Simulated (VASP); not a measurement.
# Se: single point with PBE

System: Se, a sheet with vacuum.

```
Se
1.0
     6.07951    0.00000    0.00000
    -1.51988    2.63251    0.00000
     0.00000    0.00000   34.28570
Se
6
Direct
  0.00000 0.00000 0.17210
  0.50000 0.00000 0.17210
  0.50000 0.00000 0.32373
  0.00000 0.00000 0.32373
  0.00000 0.00000 0.24792
  0.50000 0.00000 0.24792
```

| Quantity | Value |
| --- | --- |
| Program | VASP 6.6.1 |
| Task | single point |
| Functional | PBE |
| Potentials or basis | VASP PAW PBE potentials, release 64 (Se) |
| Cutoff | 400 eV |
| k mesh | 8 × 8 × 1 |
| Occupations | gaussian, width 0.2 eV |
| Spin | no spin polarisation |
| Dipole correction | yes |
| Further INCAR settings | ALGO = Normal; EDIFF = 1e-06; NBANDS = 27; NELMDL = -8 |

```
Largest force          : 0.052 eV/Å
Band gap on the k mesh : zero (bands 18 and 19 overlap by 3.07 eV)
```

Forces in eV/Å, atoms in the order of the input:
```
Se   0.000  0.000  0.052
Se   0.000  0.000  0.052
Se   0.000  0.000 -0.052
Se   0.000  0.000 -0.052
Se   0.000  0.000  0.000
Se   0.000  0.000  0.000
```

Levels at points of the mesh, in eV from the Fermi level:
```
           k point  band 16  band 17  band 18  band 19  band 20  band 21
(0.00, 0.00, 0.00)     0.66     1.39     1.79     1.79     2.72     2.72
(0.50, 0.00, 0.00)    -0.87     0.56     0.56     1.52     1.52     1.59
(0.00, 0.50, 0.00)    -0.66    -0.33    -0.33     0.63     0.63     1.38
(0.50, 0.50, 0.00)    -2.96    -1.94    -1.94    -1.02    -1.02    -0.72
```

It took 7.7 min on 1 thread of Intel(R) Xeon(R) Processor (Emerald Rapids), on a shared host, peak memory 0.53 GiB.
